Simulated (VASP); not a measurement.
# Mo3H (I4/mmm) in VASP: notebook, part 2 of 2

VASP 6.6.1. The steps go on from the part before.

### 3 Single point, PBE

INCAR reads:

```
ALGO     = Normal         # electronic algorithm
EDIFF    = 1E-7           # SCF threshold, eV
ENCUT    = 520            # plane-wave cutoff, eV
GGA      = PE             # functional
ISIF     = 2              # what is computed and relaxed
ISMEAR   = 0              # smearing method
LASPH    = True           # aspherical terms in the spheres
LCHARG   = False          # write CHGCAR
LREAL    = False          # projectors in reciprocal space
LWAVE    = False          # write WAVECAR
NBANDS   = 30             # bands
NELM     = 100            # most SCF steps
PREC     = Accurate       # precision mode
SIGMA    = 0.1            # smearing width, eV
```

KPOINTS reads:

```
k-points
0
Gamma
  16 16 16
```

POSCAR reads:

```
Mo3H
1.0
   -1.5630349382      1.5630349382      5.1364073965
    1.5630349382     -1.5630349382      5.1364073965
    1.5630349382      1.5630349382     -5.1364073965
H Mo
1 3
Direct
    0.5000000000      0.5000000000      0.0000000000
    0.6807272815      0.6807272815      0.0000000000
    0.3192727185      0.3192727185      0.0000000000
    0.0000000000      0.0000000000      0.0000000000
```

Potentials or basis: VASP PAW PBE potentials, release 64 (H, Mo_sv).

Started as:

```
$ cat potpaw_PBE.64/H/POTCAR potpaw_PBE.64/Mo_sv/POTCAR > POTCAR
$ mpirun -np 1 vasp_std > vasp.out
```

OUTCAR:

```text
EDIFF = 1E-7
   ENCUT = 520
   GGA = PE
   ISIF = 2
   ISMEAR = 0
   LASPH = True
   LREAL = False
   NELM = 100
   PREC = Accurate

 ion  position               nearest neighbor table
   1  0.500  0.500  0.000-   2 1.86   3 1.86
   2  0.681  0.681  0.000-   1 1.86   3 2.63   3 2.63   3 2.63   3 2.63   4 2.89   4 2.89   4 2.89
                             4 2.89   4 3.28
   3  0.319  0.319  0.000-   1 1.86   2 2.63   2 2.63   2 2.63   2 2.63   4 2.89   4 2.89   4 2.89
                             4 2.89   4 3.28
   4  0.000  0.000  0.000-   2 2.89   2 2.89   2 2.89   3 2.89   2 2.89   3 2.89   3 2.89   3 2.89
                             2 3.28   3 3.28

  LATTYP: Found a body centered tetragonal cell.
 ALAT       =     3.1260698764
 C/A-ratio  =     3.2861756772

  Lattice vectors:

 A1 = (  -1.5630349382,   1.5630349382,   5.1364073965)
 A2 = (   1.5630349382,  -1.5630349382,   5.1364073965)
 A3 = (   1.5630349382,   1.5630349382,  -5.1364073965)

Analysis of symmetry for initial positions (statically):
=====================================================================
 Subroutine PRICEL returns:
 Original cell was already a primitive cell.

 Routine SETGRP: Setting up the symmetry group for a
 body centered tetragonal supercell.

 Subroutine GETGRP returns: Found 16 space group operations
 (whereof 16 operations were pure point group operations)
 out of a pool of 16 trial point group operations.

The static configuration has the point symmetry D_4h.

Analysis of symmetry for dynamics (positions and initial velocities):
=====================================================================
 Subroutine PRICEL returns:
 Original cell was already a primitive cell.

 Routine SETGRP: Setting up the symmetry group for a
 body centered tetragonal supercell.

 Subroutine GETGRP returns: Found 16 space group operations
 (whereof 16 operations were pure point group operations)
[... 125 lines left out ...]
     AMIX     =   0.40;   BMIX     =  1.00
     AMIX_MAG =   1.60;   BMIX_MAG =  1.00
  volume/ion in A,a.u.               =      12.55        84.68
  Fermi-wavevector in a.u.,A,eV,Ry     =   1.554815  2.938174 32.891398  2.417450
  Thomas-Fermi vector in A             =   2.658846
   LORBIT       =      0    0 simple, 1 ext, 2 COOP (PROOUT), +10 PAW based schemes
   GGA     = PE    functional components
   LHFCALC =     F    Hartree Fock is set to
   AEXX    =    0.0000 exact exchange contribution
   IVDW    =     0    specifies the selected vdW correction
   LEPSILON=     F    determine dielectric tensor
   LRPA    =     F    only Hartree local field effects (RPA)
 non-spin polarized calculation
 Gauss-broadening in eV      SIGMA  =   0.10
  energy-cutoff  :      520.00
  volume of cell :       50.19
 maximum number of plane-waves:      1372
 NGX is ok and might be reduce to    42

 number of electron      43.0000001 magnetization

 Free energy of the ion-electron system (eV)
  ---------------------------------------------------
  ext. energy  EPLUGINS =         0.00000000
  ---------------------------------------------------
  free energy    TOTEN  =       -35.54604069 eV

  energy without entropy =      -35.53145770  energy(sigma->0) =      -35.53874919

 E-fermi :  11.9546     XC(G=0): -13.1878

 val. band max:       11.9532713543   @ k =  -0.3125  -0.3125   0.1875
 cond. band min:      11.9570906482   @ k =  -0.2500   0.1250   0.0000
 fundamental gap:      0.0038192939
 Fermi energy:        11.9545825354

 k-point     1 :       0.0000    0.0000    0.0000
  band No.  band energies     occupation
      1     -49.3377      2.00000
      2     -49.1571      2.00000
      3     -48.8837      2.00000
      4     -23.5605      2.00000
      5     -23.5133      2.00000
      6     -23.3566      2.00000
[... 781 lines left out ...]
     29      15.4311      0.00000
     30      17.0597      0.00000

 [... further k-points ...]

------------------------ aborting loop because EDIFF is reached ----------------------------------------

  FORCE on cell =-STRESS in cart. coord.  units (eV):
  Direction    XX          YY          ZZ          XY          YZ          ZX
  --------------------------------------------------------------------------------------
  -------------------------------------------------------------------------------------
  Total        0.1441539      0.1441539      0.1452124      0.0000000     -0.0000000      0.0000000
  in kB        4.6012970      4.6012970      4.6350837      0.0000000     -0.0000000      0.0000000
  external PRESSURE =       4.6125592 kB  Pullay stress =       0.0000000 kB

 VOLUME and BASIS-vectors are now :
 -----------------------------------------------------------------------------
  energy-cutoff  :      520.00
  volume of cell :       50.19
      direct lattice vectors                 reciprocal lattice vectors
    -1.563034938  1.563034938  5.136407397     0.000000000  0.319890482  0.097344303
     1.563034938 -1.563034938  5.136407397     0.319890482  0.000000000  0.097344303
     1.563034938  1.563034938 -5.136407397     0.319890482  0.319890482  0.000000000

 POSITION                                       TOTAL-FORCE (eV/Angst)
 -----------------------------------------------------------------------------------
      0.00000      0.00000      5.13641        -0.000000     -0.000000      0.000000
      0.00000      0.00000      6.99299         0.000000      0.000000     -0.010290
      0.00000      0.00000      3.27983         0.000000      0.000000      0.010290
      0.00000      0.00000      0.00000        -0.000000     -0.000000     -0.000000
 -----------------------------------------------------------------------------------
    total drift:                                0.000000      0.000000     -0.000000

  FREE ENERGIE OF THE ION-ELECTRON SYSTEM (eV)
  ---------------------------------------------------
  free  energy   TOTEN  =       -35.5460406885 eV

  energy  without entropy=      -35.5314576958  energy(sigma->0) =      -35.53874919
```

stdout:

```text
POSCAR found type information on POSCAR H Mo
 POSCAR found :  2 types and       4 ions
 scaLAPACK will be used
 LDA part: xc-table for (Slater+PW92), standard interpolation
 POSCAR, INCAR and KPOINTS ok, starting setup
 FFT: planning ... GRIDC
 FFT: planning ... GRID_SOFT
 FFT: planning ... GRID
 WAVECAR not read
 entering main loop
```

Run time: 24 min. Hardware: 1 thread of Intel Xeon 8259CL, shared host; peak memory 0.53 GiB.

Results:

```yaml
Free_energy: -35.5460 eV
Pressure: 0.5 GPa
Largest_force: 0.010 eV/Å
Band_gap_on_the_k_mesh: zero (an odd number of electrons rules out a gap without spin polarisation)
```

Forces on the atoms (eV/Å):
```
H    0.000  0.000  0.000
Mo   0.000  0.000 -0.010
Mo   0.000  0.000  0.010
Mo   0.000  0.000  0.000
```

Levels at points of the mesh, in eV from the Fermi level:
| k point | band 18 | band 19 | band 20 | band 21 | band 22 | band 23 | band 24 | band 25 |
| --- | --- | --- | --- | --- | --- | --- | --- | --- |
| (0.00, 0.00, 0.00) | -1.47 | -1.47 | -0.96 | 0.80 | 0.80 | 0.87 | 0.87 | 1.03 |
| (0.50, 0.00, 0.00) | -2.25 | -2.08 | -1.32 | -0.76 | -0.48 | 0.95 | 0.97 | 1.36 |
| (0.50, 0.50, 0.00) | -3.09 | -1.56 | -1.07 | 1.44 | 1.51 | 1.80 | 2.01 | 2.35 |
| (0.50, 0.50, 0.50) | -1.13 | -1.13 | -1.08 | -1.08 | -0.58 | -0.32 | 0.48 | 1.24 |

### 4 Single point, PBE

This run uses another cell than the first one, of 13.88 Å³/atom.

INCAR reads:

```
SYSTEM = Mo3H
ALGO     = Normal         ! electronic algorithm
EDIFF    = 1E-6           ! SCF threshold, eV
ENCUT    = 520            ! plane-wave cutoff, eV
GGA      = PE             ! functional
ISIF     = 2              ! what is computed and relaxed
ISMEAR   = 0              ! smearing method
LASPH    = .True.         ! aspherical terms in the spheres
LCHARG   = .False.        ! write CHGCAR
LREAL    = .False.        ! projectors in reciprocal space
LWAVE    = .False.        ! write WAVECAR
NBANDS   = 30             ! bands
NELM     = 80             ! most SCF steps
PREC     = Accurate       ! precision mode
SIGMA    = 0.2            ! smearing width, eV
```

KPOINTS reads:

```
k-points
0
Gamma
  7 7 7
  0 0 0
```

POSCAR reads:

```
Mo3H
1.0
   -2.0862919132      2.0862919132      3.1898512409
    2.0862919132     -2.0862919132      3.1898512409
    2.0862919132      2.0862919132     -3.1898512409
H Mo
1 3
Direct
    0.0000000000      0.0000000000      0.0000000000
    0.7500000000      0.2500000000      0.5000000000
    0.2500000000      0.7500000000      0.5000000000
    0.5000000000      0.5000000000      0.0000000000
```

Started as:

```
$ cat potpaw_PBE.64/H/POTCAR potpaw_PBE.64/Mo_sv/POTCAR > POTCAR
$ mpirun -np 1 vasp_std > vasp.out
```

It took 23 s on 1 thread of Intel Xeon 6975P-C (Granite Rapids), shared host; peak memory 0.2 GiB.

The run converged. Its results:

```
Free energy            : -32.6904 eV
Pressure               : 0.3 GPa
Band gap on the k mesh : zero (an odd number of electrons rules out a gap without spin polarisation)
```

Stress tensor (GPa, compression positive):
```
0.16 0.00 0.00
0.00 0.16 0.00
0.00 0.00 0.44
```

Levels at points of the mesh, in eV from the Fermi level:
| k point | band 18 | band 19 | band 20 | band 21 | band 22 | band 23 | band 24 | band 25 |
| --- | --- | --- | --- | --- | --- | --- | --- | --- |
| (0.00, 0.00, 0.00) | -2.26 | -1.68 | -1.68 | -1.48 | 1.33 | 2.45 | 2.64 | 2.68 |

### 5 Summary

```csv
spin,cell,k mesh,smearing,gap on the mesh (eV),pressure (GPa),largest force (eV/Å)
collinear,"a = 5.590 Å, angles 147.5, 147.5, 46.6°, 4 atoms, atomic positions A",8 × 8 × 8,gaussian 0.1 eV,none,0.3,0.02
off,"a = 5.592 Å, angles 147.5, 147.5, 46.6°, 4 atoms, atomic positions B",16 × 16 × 16,gaussian 0.1 eV,none,0.5,0.01
off,"a = 4.345 Å, angles 122.6, 122.6, 85.5°, 4 atoms, atomic positions C",7 × 7 × 7,gaussian 0.2 eV,none,0.3,-
```

Alike in all rows: task single point; level PBE; potentials or basis VASP PAW PBE potentials, release 64 (H, Mo_sv); cutoff (eV) 520.

Total energies depend on the potentials used, so only differences within one code and one set of settings carry meaning.
